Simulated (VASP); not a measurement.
# BN in VASP: notebook

BN is run at these levels: PBE+D3(BJ); tasks: single point.

Program: VASP 6.6.1. These are calculated values, not measurements. Logs are shortened: lines on timing, memory, paths and dates and some standing lists are left out, and cuts for length are marked.

## 1. The cell of the first run

The cell holds a slab with vacuum, 4 atoms: a = 2.508 Å, b = 2.508 Å, c = 17.500 Å, α = 90.00°, β = 90.00°, γ = 120.00°.

## 2. Single point, PBE+D3(BJ)

Contents of INCAR:

```
SYSTEM = BN
PREC = Accurate
ENCUT = 520
EDIFF = 1E-6
ISMEAR = 0
SIGMA = 0.05
LREAL = .FALSE.
LASPH = .TRUE.
NELM = 120
ALGO = Normal
ISIF = 2
LWAVE = .FALSE.
LCHARG = .TRUE.
LDIPOL = .TRUE.
IDIPOL = 3
DIPOL = 0.5 0.5 0.394
GGA = PE
IVDW = 12
LELF = .TRUE.
LVHAR = .TRUE.
LVACPOTAV = .TRUE.
NBANDS = 16
GGA_COMPAT = .FALSE.
NELMDL = -8
```

Contents of KPOINTS:

```
regular mesh
0
G
  12 12 1
  0 0 0
```

Contents of POSCAR:

```
BN
1.0
    2.5081782805      0.0000000000      0.0000000000
   -1.2540891402      2.1721461081      0.0000000000
    0.0000000000      0.0000000000     17.5000000000
B N
2 2
Direct
    0.3333333333      0.6666666667      0.2571428571
    0.3333333333      0.6666666667      0.5302857143
    0.6666666667      0.3333333333      0.2571428571
    0.0000000000      1.0000000000      0.5302857143
```

Potentials or basis: VASP PAW PBE potentials, release 64 (B, N).

Started as:

```
$ cat potpaw_PBE.64/B/POTCAR potpaw_PBE.64/N/POTCAR > POTCAR
$ mpirun -np 1 vasp_std > vasp.out
```

OUTCAR:

```text
SYSTEM = BN
   PREC = Accurate
   ENCUT = 520
   EDIFF = 1E-6
   ISMEAR = 0
   LREAL = .FALSE.
   LASPH = .TRUE.
   NELM = 120
   ISIF = 2
   GGA = PE
   IVDW = 12
   NELMDL = -8
 IVDW          = 12

 ion  position               nearest neighbor table
   1  0.333  0.667  0.257-   3 1.45   3 1.45   3 1.45
   2  0.333  0.667  0.530-   4 1.45   4 1.45   4 1.45
   3  0.667  0.333  0.257-   1 1.45   1 1.45   1 1.45
   4  0.000  0.000  0.530-   2 1.45   2 1.45   2 1.45

  LATTYP: Found a hexagonal cell.
 ALAT       =     2.5081782805
 C/A-ratio  =     6.9771754807

  Lattice vectors:

 A1 = (   2.5081782805,   0.0000000000,   0.0000000000)
 A2 = (  -1.2540891402,   2.1721461081,   0.0000000000)
 A3 = (   0.0000000000,   0.0000000000,  17.5000000000)

Analysis of symmetry for initial positions (statically):
=====================================================================
 Subroutine PRICEL returns:
 Original cell was already a primitive cell.

 Routine SETGRP: Setting up the symmetry group for a
 hexagonal supercell.

 Subroutine GETGRP returns: Found 12 space group operations
 (whereof  6 operations were pure point group operations)
 out of a pool of 24 trial point group operations.

The static configuration has the point symmetry C_3v.
 The point group associated with its full space group is D_3d.

Analysis of symmetry for dynamics (positions and initial velocities):
=====================================================================
 Subroutine PRICEL returns:
 Original cell was already a primitive cell.

 Routine SETGRP: Setting up the symmetry group for a
 hexagonal supercell.

 Subroutine GETGRP returns: Found 12 space group operations
 (whereof  6 operations were pure point group operations)
 out of a pool of 24 trial point group operations.

The dynamic configuration has the point symmetry C_3v.
 The point group associated with its full space group is D_3d.

 Subroutine INISYM returns: Found 12 space group operations
 (whereof  6 operations are pure point group operations),
 and found     1 'primitive' translations

----------------------------------------------------------------------------------------

                                     Primitive cell

  volume of cell :      95.3423

  direct lattice vectors                    reciprocal lattice vectors
     2.508178281  0.000000000  0.000000000     0.398695742  0.230187094  0.000000000
    -1.254089140  2.172146108  0.000000000     0.000000000  0.460374188  0.000000000
     0.000000000  0.000000000 17.500000000     0.000000000  0.000000000  0.057142857

  length of vectors
     2.508178281  2.508178280 17.500000000     0.460374188  0.460374188  0.057142857

  position of ions in fractional coordinates (direct lattice)
     0.333333333  0.666666667  0.257142857
     0.333333333  0.666666667  0.530285714
     0.666666667  0.333333333  0.257142857
     0.000000000  0.000000000  0.530285714

  ion indices of the primitive-cell ions
   primitive index   ion index
                 1           1
                 2           2
                 3           3
                 4           4

----------------------------------------------------------------------------------------

 KPOINTS: regular mesh

Automatic generation of k-mesh.
 Grid dimensions read from file:
 generate k-points for:   12   12    1

 Generating k-lattice:

  Cartesian coordinates                     Fractional coordinates (reciprocal lattice)
     0.033224645  0.019182258  0.000000000     0.083333333 -0.000000000  0.000000000
     0.000000000  0.038364516  0.000000000     0.000000000  0.083333333  0.000000000
     0.000000000  0.000000000  0.057142857     0.000000000  0.000000000  1.000000000

  Length of vectors
     0.038364516  0.038364516  0.057142857

  Shift w.r.t. Gamma in fractional coordinates (k-lattice)
     0.000000000  0.000000000  0.000000000

 Subroutine IBZKPT returns following result:
 ===========================================

 Found     19 irreducible k-points:

 Following reciprocal coordinates:
            Coordinates               Weight
  0.000000  0.000000  0.000000      1.000000
  0.083333  0.000000  0.000000      6.000000
  0.166667  0.000000  0.000000      6.000000
  0.250000  0.000000  0.000000      6.000000
  0.333333  0.000000  0.000000      6.000000
  0.416667  0.000000  0.000000      6.000000
[... 11 lines left out ...]
  0.333333  0.250000  0.000000     12.000000
  0.333333  0.333333  0.000000      2.000000
   k-points           NKPTS =     19   k-points in BZ     NKDIM =     19   number of bands    NBANDS=     16
   number of dos      NEDOS =    301   number of ions     NIONS =      4
   total plane-waves  NPLWV =  56000
   dimension x,y,z NGX =    20 NGY =   20 NGZ =  140
   dimension x,y,z NGXF=    40 NGYF=   40 NGZF=  280
   ions per type =               2   2
   NGX,Y,Z   is equivalent  to a cutoff of  13.26, 13.26, 13.30 a.u.
   NGXF,Y,Z  is equivalent  to a cutoff of  26.51, 26.51, 26.60 a.u.
 SYSTEM =  BN
   PREC   = accura    normal or accurate (medium, high low for compatibility)
   ISTART =      0    job   : 0-new  1-cont  2-samecut
   ICHARG =      2    charge: 1-file 2-atom 10-const
   ISPIN  =      1    spin polarized calculation?
   LNONCOLLINEAR =      F non collinear calculations
   LSORBIT =      F    spin-orbit coupling
   LASPH  =      T    aspherical Exc in radial PAW
   ENCUT  =  520.0 eV  38.22 Ry    6.18 a.u.   4.66  4.66 32.54*2*pi/ulx,y,z
   NELM   =    120;   NELMIN=  2; NELMDL= -8     # of ELM steps
   EDIFF  = 0.1E-05   stopping-criterion for ELM
   LREAL  =      F    real-space projection
   EDIFFG = 0.1E-04   stopping-criterion for IOM
   NSW    =      0    number of steps for IOM
   IBRION =     -1    ionic relax: 0-MD 1-quasi-New 2-CG
   NFREE  =      0    steps in history (QN), initial steepest desc. (CG)
   ISIF   =      2    stress and relaxation
   ISYM   =      2    0-nonsym 1-usesym 2-fastsym
   POTIM  = 0.5000    time-step for ionic-motion
   TEBEG  =    0.0;   TEEND  =   0.0 temperature during run
   PSTRESS=    0.0 pullay stress
   NELECT =      16.0000    total number of electrons
   NUPDOWN=      -1.0000    fix difference up-down
   EMIN   =  10.00;   EMAX   =-10.00  energy-range for DOS
   EFERMI =   0.00;   METHOD = LEGACY
   ISMEAR =     0;   SIGMA  =   0.05  broadening in eV -4-tet -1-fermi 0-gaus
   EFERMI_NEDOS =   21; number of points for ismear=-14 and -15
   IALGO  =     38    algorithm
   IMIX   =      4    mixing-type and parameters
     AMIX     =   0.40;   BMIX     =  1.00
     AMIX_MAG =   1.60;   BMIX_MAG =  1.00
  volume/ion in A,a.u.               =      23.84       160.85
  Fermi-wavevector in a.u.,A,eV,Ry     =   0.902997  1.706417 11.094240  0.815404
  Thomas-Fermi vector in A             =   2.026269
   LORBIT       =      0    0 simple, 1 ext, 2 COOP (PROOUT), +10 PAW based schemes
   GGA     = PE    functional components
   LHFCALC =     F    Hartree Fock is set to
   AEXX    =    0.0000 exact exchange contribution
   IVDW    =    12    specifies the selected vdW correction
   LEPSILON=     F    determine dielectric tensor
   LRPA    =     F    only Hartree local field effects (RPA)
 non-spin polarized calculation
 Gauss-broadening in eV      SIGMA  =   0.05
  energy-cutoff  :      520.00
  volume of cell :       95.34
 maximum number of plane-waves:      2588
 NGX is ok and might be reduce to    20
   NGX =  9   NGY =  9   NGZ = 65

 dipolmoment           0.000000      0.000000      0.000073 electrons x Angstroem

 number of electron      15.9999999 magnetization

 dipolmoment           0.000000      0.000000     -0.000000 electrons x Angstroem

 Free energy of the ion-electron system (eV)
  ---------------------------------------------------
  ext. energy  EPLUGINS =         0.00000000
  ---------------------------------------------------
  free energy    TOTEN  =       -35.20257601 eV

  energy without entropy =      -35.20257601  energy(sigma->0) =      -35.20257601

 E-fermi :  -2.4442     XC(G=0):  -4.5126

 val. band max:       -2.7430076608   @ k =   0.3333   0.3333   0.0000
 cond. band min:       1.7082086851   @ k =   0.0000   0.0000   0.0000
 fundamental gap:      4.4512163460
 Fermi energy:        -2.4441867634

 k-point     1 :       0.0000    0.0000    0.0000
  band No.  band energies     occupation
      1     -20.3871      2.00000
      2     -20.3823      2.00000
      3      -8.0268      2.00000
      4      -7.9073      2.00000
      5      -4.0898      2.00000
      6      -4.0898      2.00000
[... 8 lines left out ...]
     15       7.8439      0.00000
     16       8.8067      0.00000

 k-point     2 :       0.0833    0.0000    0.0000
  band No.  band energies     occupation
      1     -20.2539      2.00000
      2     -20.2492      2.00000
      3      -7.8471      2.00000
      4      -7.7294      2.00000
      5      -4.6488      2.00000
      6      -4.6473      2.00000
[... 8 lines left out ...]
     15       7.9738      0.00000
     16       8.7354      0.00000

 k-point     3 :       0.1667    0.0000    0.0000
  band No.  band energies     occupation
      1     -19.8617      2.00000
      2     -19.8573      2.00000
      3      -7.3163      2.00000
      4      -7.2039      2.00000
      5      -6.0566      2.00000
      6      -6.0537      2.00000
[... 8 lines left out ...]
     15       8.0267      0.00000
     16       8.5500      0.00000
[... 267 lines left out ...]
 k-point    18 :       0.3333    0.2500    0.0000
  band No.  band energies     occupation
      1     -16.9288      2.00000
      2     -16.9280      2.00000
      3     -10.8451      2.00000
      4     -10.8433      2.00000
      5      -9.2214      2.00000
      6      -9.2188      2.00000
[... 8 lines left out ...]
     15      10.9429      0.00000
     16      11.3690      0.00000

 k-point    19 :       0.3333    0.3333    0.0000
  band No.  band energies     occupation
      1     -16.7358      2.00000
      2     -16.7358      2.00000
      3     -10.6272      2.00000
      4     -10.6272      2.00000
      5      -9.9059      2.00000
      6      -9.9013      2.00000
[... 8 lines left out ...]
     15      11.7171      0.00000
     16      11.7171      0.00000

------------------------ aborting loop because EDIFF is reached ----------------------------------------

 Edisp (eV)   -0.34307

 E8    (eV) :    -0.1048

  FORCE on cell =-STRESS in cart. coord.  units (eV):
  Direction    XX          YY          ZZ          XY          YZ          ZX
  --------------------------------------------------------------------------------------
  -------------------------------------------------------------------------------------
  Total       0.06572     0.06572    -0.18461     0.00000     0.00000    -0.00000
  in kB       1.10435     1.10435    -3.10229     0.00000     0.00000    -0.00000
  external pressure =       -0.30 kB  Pullay stress =        0.00 kB

 VOLUME and BASIS-vectors are now :
 -----------------------------------------------------------------------------
  energy-cutoff  :      520.00
  volume of cell :       95.34
      direct lattice vectors                 reciprocal lattice vectors
     2.508178281  0.000000000  0.000000000     0.398695742  0.230187094  0.000000000
    -1.254089140  2.172146108  0.000000000     0.000000000  0.460374188  0.000000000
     0.000000000  0.000000000 17.500000000     0.000000000  0.000000000  0.057142857

 POSITION                                       TOTAL-FORCE (eV/Angst)
 -----------------------------------------------------------------------------------
     -0.00000      1.44810      4.50000        -0.000000     -0.000000      0.018115
     -0.00000      1.44810      9.28000         0.000000      0.000000     -0.018115
      1.25409      0.72405      4.50000        -0.000000      0.000000      0.011400
      0.00000      0.00000      9.28000         0.000000     -0.000000     -0.011400
 -----------------------------------------------------------------------------------
    total drift:                                0.000000     -0.000000     -0.000009

  FREE ENERGIE OF THE ION-ELECTRON SYSTEM (eV)
  ---------------------------------------------------
  free  energy   TOTEN  =       -35.5456449937 eV

  energy  without entropy=      -35.5456449937  energy(sigma->0) =      -35.54564499

 vacuum level on the upper side and lower side of the slab         3.068         3.068
```

Run time: 99 s. Hardware: 1 thread of Intel Xeon 8481C, shared host; peak memory 0.23 GiB.

What came out:

- Free energy: -35.5456 eV
- Largest force: 0.018 eV/Å
- Band gap on the k mesh: 4.45 eV (least direct gap 4.61 eV)
- Dispersion energy per atom: -0.086 eV

Forces in eV/Å, atoms in the order of the input:
```
B    0.000  0.000  0.018
B    0.000  0.000 -0.018
N    0.000  0.000  0.011
N    0.000  0.000 -0.011
```

## 3. Single point, PBE+D3(BJ)

Contents of INCAR:

```
SYSTEM = BN
PREC = Accurate
ENCUT = 520
EDIFF = 1E-6
ISMEAR = 0
SIGMA = 0.05
LREAL = .False.
LASPH = .True.
NELM = 120
ALGO = Normal
ISIF = 2
LWAVE = .False.
LCHARG = .False.
LDIPOL = .True.
IDIPOL = 3
DIPOL = 0.5 0.5 0.350
GGA = PE
IVDW = 12
NBANDS = 16
GGA_COMPAT = .False.
NELMDL = -8
```

Contents of KPOINTS:

```
Automatic mesh
0
Gamma
  12 12 1
  0 0 0
```

Contents of POSCAR:

```
BN
1.0
    2.5081782805      0.0000000000      0.0000000000
   -1.2540891402      2.1721461081      0.0000000000
    0.0000000000      0.0000000000     17.5000000000
B N
2 2
Direct
    0.3333333333      0.6666666667      0.2571428571
    0.6666666667      0.3333333333      0.4428571429
    0.6666666667      0.3333333333      0.2571428571
    0.3333333333      0.6666666667      0.4428571429
```

Potentials or basis: VASP PAW PBE potentials, release 64 (B, N).

Started as:

```
$ cat potpaw_PBE.64/B/POTCAR potpaw_PBE.64/N/POTCAR > POTCAR
$ mpirun -np 1 vasp_std > vasp.out
```

Run time: 1.8 min. Hardware: 1 thread of Intel Xeon 8481C, shared host; peak memory 0.23 GiB.

The run converged. Its results:

* Free energy: -35.6013 eV
* Largest force: 0.046 eV/Å
* Band gap on the k mesh: 4.47 eV (least direct gap 4.74 eV)
* Dispersion energy per atom: -0.108 eV

Forces on the atoms (eV/Å):
```
B    0.000  0.000  0.010
B    0.000  0.000 -0.010
N    0.000  0.000 -0.046
N    0.000  0.000  0.046
```

Levels at points of the mesh, in eV from the valence-band top:
```
           k point  band 6  band 7  band 8  band 9  band 10  band 11
(0.00, 0.00, 0.00)   -1.31   -1.29   -1.29    4.85     5.39     6.26
(0.50, 0.00, 0.00)   -4.07   -1.18   -0.60    4.47     5.22     9.67
```
